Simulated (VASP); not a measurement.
Runs of VASP 6.6.1 on ZrO2. The structure is that of space group P4_2/nmc (No. 137), or close to it. The cells are those of the table. 

```tsv
cell	gap on the mesh (eV)	pressure (GPa)	largest force (eV/Å)
a = 3.596, b = 3.596, c = 5.332 Å, 6 atoms	3.92	(c)	0.28
a = 3.596, b = 3.596, c = 5.073 Å, 6 atoms	3.76	3.0	0.12
a = 3.668, b = 3.668, c = 5.177 Å, 6 atoms	(a)	(b)	0.15
a = 3.596, b = 3.596, c = 5.229 Å, 6 atoms	3.96	-3.9	0.11
a = 3.560, b = 3.560, c = 5.177 Å, 6 atoms	4.06	3.5	0.04
```

Alike in all rows: task single point; level PBEsol; potentials or basis VASP PAW PBE potentials, release 64 (Zr_sv, O); no spin polarisation; k mesh 6 × 6 × 4; cutoff (eV) 600; smearing fermi-dirac 0.01 eV.

Problem. Fill in the values left out.

Solution. (a) 3.61; (b) -10.8; (c) -7.9.

Caveats: the PAW data sets were made with another functional, which shifts forces and pressure a little; the stress differs along the axes, from -13 to -5 GPa (at least some runs); the stress differs along the axes, from 0 to 8 GPa (at least some runs); the stress differs along the axes, from -14 to -5 GPa (at least some runs); the cell stands under tension (at least some runs); the cell stands under pressure (at least some runs).

A k mesh can miss the band edges, and the runs leave out spin-orbit coupling on Zr.

Time and hardware: 5 timed runs behind this (PBEsol single point; inputs of 6 atoms) took 1.7 to 2.4 min of wall time each (median 2 min), on one MPI rank of Intel Xeon 8259CL. Launch command: `mpirun -np 1 vasp_std > vasp.out`. The hosts were shared, so the times are rough.
